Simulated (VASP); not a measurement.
# LaAs: single point with PBE+D3(BJ)

System: LaAs, a slab with vacuum.

```
La As
1.0
     5.03674    0.00000    0.00000
    -2.51837    4.36195    0.00000
     0.00000    0.00000   28.00000
La As
1 1
Direct
  0.33333 0.66667 0.50003
  0.66667 0.33333 0.49997
```

This cell differs from its parent crystal: biaxial strain +0.020, then relaxed in part.

| Property | Result |
| --- | --- |
| Program | VASP 6.6.1 |
| Task | single point |
| Functional | PBE |
| Dispersion | D3(BJ) |
| Potentials or basis | VASP PAW PBE potentials, release 64 (La, As) |
| Cutoff | 400 eV |
| k mesh | 6 × 6 × 1 |
| Occupations | gaussian, width 0.02 eV |
| Spin | no spin polarisation |

```json
{"Band gap on the k mesh": "1.30 eV (least direct gap 1.59 eV)", "Dispersion energy per atom": "-0.117 eV"}
```

Levels at points of the mesh, in eV from the valence-band top:
```csv
k point,band 5,band 6,band 7,band 8,band 9,band 10,band 11,band 12
"(0.00, 0.00, 0.00)",-8.80,-1.22,-1.22,-0.30,1.30,2.07,2.10,2.10
"(0.50, 0.00, 0.00)",-8.31,-1.21,-0.66,-0.12,1.90,2.01,2.07,2.12
```

Wall time 2.4 min on 1 thread of Intel Xeon 8481C (shared host), peak memory 0.59 GiB.

Caveat: the cell differs from its parent crystal (biaxial strain +0.020, then relaxed in part); spin-orbit coupling is left out, which moves the levels of the heavy elements.
